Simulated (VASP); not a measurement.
# BeGaH3 (Pm-3m) in VASP: a series of runs

The runs below take BeGaH3 through relaxation of cell and atoms, single point, with PBE.

Everything below comes from runs of VASP 6.6.1. Logs are shortened: lines on timing, memory, paths and dates and some standing lists are left out, and cuts for length are marked.

## 1. The cell of the first run

Symmetry: Pm-3m, No. 221, cubic system. Conventional cell: a = 3.429 Å, b = 3.429 Å, c = 3.429 Å, α = 90.00°, β = 90.00°, γ = 90.00°. Within 3.2 Å of Be (site symmetry m-3m) lie 12 H at 2.42 Å and 8 Ga at 2.97 Å. Within 2.3 Å of Ga (site symmetry m-3m) lie 6 H at 1.71 Å. H (site symmetry 4/mmm) has 2 Ga at 1.71 Å within 2.3 Å.

The cell was generated, and may not be a known phase.

## 2. Relaxation of cell and atoms, PBE

File INCAR:

```
PREC     = Accurate       # precision mode
ENCUT    = 600            # plane-wave cutoff, eV
EDIFF    = 1E-7           # SCF threshold, eV
ISMEAR   = 0              # smearing method
SIGMA    = 0.15           # smearing width, eV
LREAL    = F              # projectors in reciprocal space
LASPH    = T              # aspherical terms in the spheres
NELM     = 120            # most SCF steps
ALGO     = Normal         # electronic algorithm
ISIF     = 3              # what is computed and relaxed
LWAVE    = F              # write WAVECAR
LCHARG   = F              # write CHGCAR
GGA      = PE             # functional
IBRION   = 2              # ionic algorithm
NSW      = 36             # ionic steps
EDIFFG   = -0.08          # ionic threshold
GGA_COMPAT= F            
NELMIN   = 4
```

File KPOINTS:

```
Automatic mesh
0
Gamma
  4 4 4
```

File POSCAR:

```
BeGaH3
1.0
    3.4286324100      0.0000000000      0.0000000000
    0.0000000000      3.4286324100      0.0000000000
    0.0000000000      0.0000000000      3.4286324100
Be Ga H
1 1 3
Direct
    0.5000000000      0.5000000000      0.5000000000
    0.0000000000      0.0000000000      0.0000000000
    0.0000000000      0.0000000000      0.5000000000
    0.0000000000      0.5000000000      0.0000000000
    0.5000000000      0.0000000000      0.0000000000
```

Potentials or basis: VASP PAW PBE potentials, release 64 (Be, Ga_d, H).

Command:

```sh
$ cat potpaw_PBE.64/Be/POTCAR potpaw_PBE.64/Ga_d/POTCAR potpaw_PBE.64/H/POTCAR > POTCAR
$ mpirun -np 1 vasp_std > vasp.out
```

OUTCAR:

```text
PREC = Accurate
   ENCUT = 600
   EDIFF = 1E-7
   ISMEAR = 0
   LREAL = F
   LASPH = T
   NELM = 120
   ISIF = 3
   GGA = PE
   IBRION = 2
   NSW = 36
   EDIFFG = -0.08
   NELMIN = 4

 ion  position               nearest neighbor table
   1  0.500  0.500  0.500-
   2  0.000  0.000  0.000-   3 1.71   4 1.71   5 1.71   3 1.71   4 1.71   5 1.71
   3  0.000  0.000  0.500-   2 1.71   2 1.71
   4  0.000  0.500  0.000-   2 1.71   2 1.71
   5  0.500  0.000  0.000-   2 1.71   2 1.71

  LATTYP: Found a simple cubic cell.
 ALAT       =     3.4286324100

  Lattice vectors:

 A1 = (   3.4286324100,   0.0000000000,   0.0000000000)
 A2 = (   0.0000000000,   3.4286324100,   0.0000000000)
 A3 = (   0.0000000000,   0.0000000000,   3.4286324100)

Analysis of symmetry for initial positions (statically):
=====================================================================
 Subroutine PRICEL returns:
 Original cell was already a primitive cell.

 Routine SETGRP: Setting up the symmetry group for a
 simple cubic supercell.

 Subroutine GETGRP returns: Found 48 space group operations
 (whereof 48 operations were pure point group operations)
 out of a pool of 48 trial point group operations.

The static configuration has the point symmetry O_h .

Analysis of symmetry for dynamics (positions and initial velocities):
=====================================================================
 Subroutine PRICEL returns:
 Original cell was already a primitive cell.

 Routine SETGRP: Setting up the symmetry group for a
 simple cubic supercell.

 Subroutine GETGRP returns: Found 48 space group operations
 (whereof 48 operations were pure point group operations)
 out of a pool of 48 trial point group operations.

The dynamic configuration has the point symmetry O_h .

 Subroutine INISYM returns: Found 48 space group operations
 (whereof 48 operations are pure point group operations),
 and found     1 'primitive' translations

----------------------------------------------------------------------------------------

                                     Primitive cell

  volume of cell :      40.3054

  direct lattice vectors                    reciprocal lattice vectors
     3.428632410  0.000000000  0.000000000     0.291661479  0.000000000  0.000000000
     0.000000000  3.428632410  0.000000000     0.000000000  0.291661479  0.000000000
     0.000000000  0.000000000  3.428632410     0.000000000  0.000000000  0.291661479

  length of vectors
     3.428632410  3.428632410  3.428632410     0.291661479  0.291661479  0.291661479

  position of ions in fractional coordinates (direct lattice)
     0.500000000  0.500000000  0.500000000
     0.000000000  0.000000000  0.000000000
     0.000000000  0.000000000  0.500000000
     0.000000000  0.500000000  0.000000000
     0.500000000  0.000000000  0.000000000

  ion indices of the primitive-cell ions
   primitive index   ion index
                 1           1
                 2           2
                 3           3
                 4           4
                 5           5

----------------------------------------------------------------------------------------

 KPOINTS: Automatic mesh

Automatic generation of k-mesh.
 Grid dimensions read from file:
 generate k-points for:    4    4    4

 Generating k-lattice:

  Cartesian coordinates                     Fractional coordinates (reciprocal lattice)
     0.072915370  0.000000000  0.000000000     0.250000000  0.000000000  0.000000000
     0.000000000  0.072915370  0.000000000     0.000000000  0.250000000  0.000000000
     0.000000000  0.000000000  0.072915370     0.000000000  0.000000000  0.250000000

  Length of vectors
     0.072915370  0.072915370  0.072915370

  Shift w.r.t. Gamma in fractional coordinates (k-lattice)
     0.000000000  0.000000000  0.000000000

 Subroutine IBZKPT returns following result:
 ===========================================

 Found     10 irreducible k-points:

 Following reciprocal coordinates:
            Coordinates               Weight
  0.000000  0.000000  0.000000      1.000000
  0.250000  0.000000  0.000000      6.000000
  0.500000  0.000000  0.000000      3.000000
  0.250000  0.250000  0.000000     12.000000
  0.500000  0.250000  0.000000     12.000000
  0.500000  0.500000  0.000000      3.000000
  0.250000  0.250000  0.250000      8.000000
  0.500000  0.250000  0.250000     12.000000
  0.500000  0.500000  0.250000      6.000000
  0.500000  0.500000  0.500000      1.000000
   k-points           NKPTS =     10   k-points in BZ     NKDIM =     10   number of bands    NBANDS=     13
   number of dos      NEDOS =    301   number of ions     NIONS =      5
   total plane-waves  NPLWV =  21952
   dimension x,y,z NGX =    28 NGY =   28 NGZ =   28
   dimension x,y,z NGXF=    56 NGYF=   56 NGZF=   56
   ions per type =               1   1   3
   NGX,Y,Z   is equivalent  to a cutoff of  13.58, 13.58, 13.58 a.u.
   NGXF,Y,Z  is equivalent  to a cutoff of  27.15, 27.15, 27.15 a.u.
 SYSTEM =  unknown system
   PREC   = accura    normal or accurate (medium, high low for compatibility)
   ISTART =      0    job   : 0-new  1-cont  2-samecut
   ICHARG =      2    charge: 1-file 2-atom 10-const
   ISPIN  =      1    spin polarized calculation?
   LNONCOLLINEAR =      F non collinear calculations
   LSORBIT =      F    spin-orbit coupling
   LASPH  =      T    aspherical Exc in radial PAW
   ENCUT  =  600.0 eV  44.10 Ry    6.64 a.u.   6.85  6.85  6.85*2*pi/ulx,y,z
   NELM   =    120;   NELMIN=  4; NELMDL= -5     # of ELM steps
   EDIFF  = 0.1E-06   stopping-criterion for ELM
   LREAL  =      F    real-space projection
   EDIFFG = -.8E-01   stopping-criterion for IOM
   NSW    =     36    number of steps for IOM
   IBRION =      2    ionic relax: 0-MD 1-quasi-New 2-CG
   NFREE  =      1    steps in history (QN), initial steepest desc. (CG)
   ISIF   =      3    stress and relaxation
   ISYM   =      2    0-nonsym 1-usesym 2-fastsym
   POTIM  = 0.5000    time-step for ionic-motion
   TEBEG  =    0.0;   TEEND  =   0.0 temperature during run
   PSTRESS=    0.0 pullay stress
   NELECT =      18.0000    total number of electrons
   NUPDOWN=      -1.0000    fix difference up-down
   EMIN   =  10.00;   EMAX   =-10.00  energy-range for DOS
   EFERMI =   0.00;   METHOD = LEGACY
   ISMEAR =     0;   SIGMA  =   0.15  broadening in eV -4-tet -1-fermi 0-gaus
   EFERMI_NEDOS =   21; number of points for ismear=-14 and -15
   IALGO  =     38    algorithm
   IMIX   =      4    mixing-type and parameters
     AMIX     =   0.40;   BMIX     =  1.00
     AMIX_MAG =   1.60;   BMIX_MAG =  1.00
  volume/ion in A,a.u.               =       8.06        54.40
  Fermi-wavevector in a.u.,A,eV,Ry     =   1.251348  2.364705 21.304976  1.565872
  Thomas-Fermi vector in A             =   2.385300
   LORBIT       =      0    0 simple, 1 ext, 2 COOP (PROOUT), +10 PAW based schemes
   GGA     = PE    functional components
   LHFCALC =     F    Hartree Fock is set to
   AEXX    =    0.0000 exact exchange contribution
   IVDW    =     0    specifies the selected vdW correction
   LEPSILON=     F    determine dielectric tensor
   LRPA    =     F    only Hartree local field effects (RPA)
 conjugate gradient relaxation of ions
 non-spin polarized calculation
 Gauss-broadening in eV      SIGMA  =   0.15
  energy-cutoff  :      600.00
  volume of cell :       40.31
 maximum number of plane-waves:      1376
 NGX is ok and might be reduce to    28
   NGX = 13   NGY = 13   NGZ = 13

--------------------------------------- Ionic step        1  -------------------------------------------

 number of electron      17.9999984 magnetization

 Free energy of the ion-electron system (eV)
  ---------------------------------------------------
  ext. energy  EPLUGINS =         0.00000000
  ---------------------------------------------------
  free energy    TOTEN  =       -12.35697702 eV

  energy without entropy =      -12.35087286  energy(sigma->0) =      -12.35392494

 E-fermi :   4.6435     XC(G=0): -10.2764

 val. band max:        4.2149789633   @ k =   0.5000   0.2500   0.2500
 cond. band min:       4.7901981924   @ k =   0.2500   0.2500   0.0000
 fundamental gap:      0.5752192291
 Fermi energy:         4.6435282433

 k-point     1 :       0.0000    0.0000    0.0000
  band No.  band energies     occupation
      1     -10.7773      2.00000
      2     -10.7773      2.00000
      3     -10.3610      2.00000
      4     -10.3610      2.00000
      5     -10.3610      2.00000
      6      -8.1076      2.00000
      7       2.9230      2.00000
      8       2.9230      2.00000
      9       5.1516      0.00000
     10       5.1516      0.00000
     11       5.1516      0.00000
     12       6.2104      0.00000
     13      13.5359      0.00000
[... 256 lines left out ...]
  energy  without entropy=      -12.6028419791  energy(sigma->0) =      -12.61052372

--------------------------------------- Ionic step        4  -------------------------------------------

 number of electron      17.9999988 magnetization

 Free energy of the ion-electron system (eV)
  ---------------------------------------------------
  ext. energy  EPLUGINS =         0.00000000
  ---------------------------------------------------
  free energy    TOTEN  =       -12.62482155 eV

  energy without entropy =      -12.60847562  energy(sigma->0) =      -12.61664859

 E-fermi :   3.0601     XC(G=0):  -9.5761

 val. band max:        2.6931879805   @ k =   0.5000   0.2500   0.2500
 cond. band min:       3.1208544449   @ k =   0.2500   0.2500   0.0000
 fundamental gap:      0.4276664644
 Fermi energy:         3.0601349155

 k-point     1 :       0.0000    0.0000    0.0000
  band No.  band energies     occupation
      1     -11.8450      2.00000
      2     -11.8450      2.00000
      3     -11.5912      2.00000
      4     -11.5912      2.00000
      5     -11.5912      2.00000
      6      -8.0333      2.00000
      7       1.6303      2.00000
      8       1.6303      2.00000
      9       3.9408      0.00000
     10       3.9408      0.00000
     11       3.9408      0.00000
     12       4.0071      0.00000
     13      10.9235      0.00000
[... 174 lines left out ...]
  FREE ENERGIE OF THE ION-ELECTRON SYSTEM (eV)
  ---------------------------------------------------
  free  energy   TOTEN  =       -12.6248215535 eV

  energy  without entropy=      -12.6084756244  energy(sigma->0) =      -12.61664859

 reached required accuracy - stopping structural energy minimisation
```

Wall time 34 s (1 thread of Intel Xeon (Emerald Rapids), shared host); peak memory 0.16 GiB.

What came out:

* Free energy: -12.6248 eV
* Relaxed volume: 9.62 Å³/atom
* Relaxed cell: a = 3.637 Å, b = 3.637 Å, c = 3.637 Å, α = 90.00°, β = 90.00°, γ = 90.00°
* Space group after relaxing (to 0.1 Å): Pm-3m (No. 221)
* Energy gained by relaxing: 53.6 meV/atom
* Ionic steps: 4
* Pressure after relaxing: 0.0 GPa
* Band gap on the k mesh: zero (bands 9 and 10 overlap by 2.25 eV)

Step by step:
```
step  energy change (eV)  largest force (eV/Å)  pressure (GPa)  volume (Å³)
   1              0.0000                0.0000           13.38        40.31
   2             -0.2188                0.0000            4.62        44.36
   3             -0.2612                0.0000           -1.48        49.48
   4             -0.2678                0.0000           -0.04        48.10
```

Final structure:
```
Be Ga H
1.0
     3.63665    0.00000    0.00000
     0.00000    3.63665    0.00000
     0.00000    0.00000    3.63665
Be Ga H
1 1 3
Direct
  0.50000 0.50000 0.50000
  0.00000 0.00000 0.00000
  0.00000 0.00000 0.50000
  0.00000 0.50000 0.00000
  0.50000 0.00000 0.00000
```

Caveat: the k points lie up to 0.43 Å⁻¹ apart in the final cell, too coarse for converged energies and pressures of a metal; the volume moved by over 15 % at a fixed basis, so the end points are rough.

## 3. Single point, PBE

This run uses another cell than the first one, of 9.49 Å³/atom.

File INCAR:

```
SYSTEM = BeGaH3
ALGO     = Normal         ! electronic algorithm
EDIFF    = 1E-6           ! SCF threshold, eV
ENCUT    = 600            ! plane-wave cutoff, eV
GGA      = PE             ! functional
GGA_COMPAT= .FALSE.      
ISIF     = 2              ! what is computed and relaxed
ISMEAR   = 0              ! smearing method
LASPH    = .TRUE.         ! aspherical terms in the spheres
LCHARG   = .FALSE.        ! write CHGCAR
LREAL    = .FALSE.        ! projectors in reciprocal space
LWAVE    = .FALSE.        ! write WAVECAR
NBANDS   = 17             ! bands
NELM     = 120            ! most SCF steps
PREC     = Accurate       ! precision mode
SIGMA    = 0.15           ! smearing width, eV
```

File KPOINTS:

```
k-points
0
G
  4 4 4
  0 0 0
```

POSCAR, as its differences from that of step 2:

```diff
@@ -2,5 +2,5 @@
 1.0
-    3.4286324100      0.0000000000      0.0000000000
-    0.0000000000      3.4286324100      0.0000000000
-    0.0000000000      0.0000000000      3.4286324100
+    3.6206415011      0.0000000000      0.0000000000
+    0.0000000000      3.6206415011      0.0000000000
+    0.0000000000      0.0000000000      3.6206415011
 Be Ga H
```

Potentials or basis: VASP PAW PBE potentials, release 64 (Be, Ga_d, H).

Command:

```sh
$ cat potpaw_PBE.64/Be/POTCAR potpaw_PBE.64/Ga_d/POTCAR potpaw_PBE.64/H/POTCAR > POTCAR
$ mpirun -np 1 vasp_std > vasp.out
```

It took 7.9 s on 1 thread of Intel Xeon 8481C, shared host; peak memory 0.17 GiB.

The run converged. Its results:

| Item | Value |
| --- | --- |
| Free energy | -12.6269 eV |
| Pressure | 0.6 GPa |
| Band gap on the k mesh | zero (bands 9 and 10 overlap by 2.28 eV) |

Levels at points of the mesh, in eV from the Fermi level:
| k point | band 5 | band 6 | band 7 | band 8 | band 9 | band 10 | band 11 | band 12 | band 13 | band 14 |
| --- | --- | --- | --- | --- | --- | --- | --- | --- | --- | --- |
| (0.00, 0.00, 0.00) | -14.67 | -11.21 | -1.45 | -1.45 | 0.86 | 0.86 | 0.86 | 0.99 | 7.94 | 7.94 |
| (0.50, 0.00, 0.00) | -14.67 | -9.39 | -7.19 | -0.99 | 1.43 | 3.44 | 3.44 | 3.57 | 3.63 | 3.63 |
| (0.50, 0.50, 0.00) | -14.69 | -7.23 | -6.14 | -6.14 | -1.92 | 3.56 | 3.76 | 3.76 | 4.68 | 4.81 |
| (0.50, 0.50, 0.50) | -14.71 | -5.15 | -5.15 | -5.15 | -3.84 | 0.05 | 0.05 | 0.05 | 0.37 | 14.59 |

Caveat: the k points lie up to 0.43 Å⁻¹ apart, too coarse for converged energies and pressures of a metal.

The gap in the log of VASP goes by the Fermi energy; the results here count the filled bands.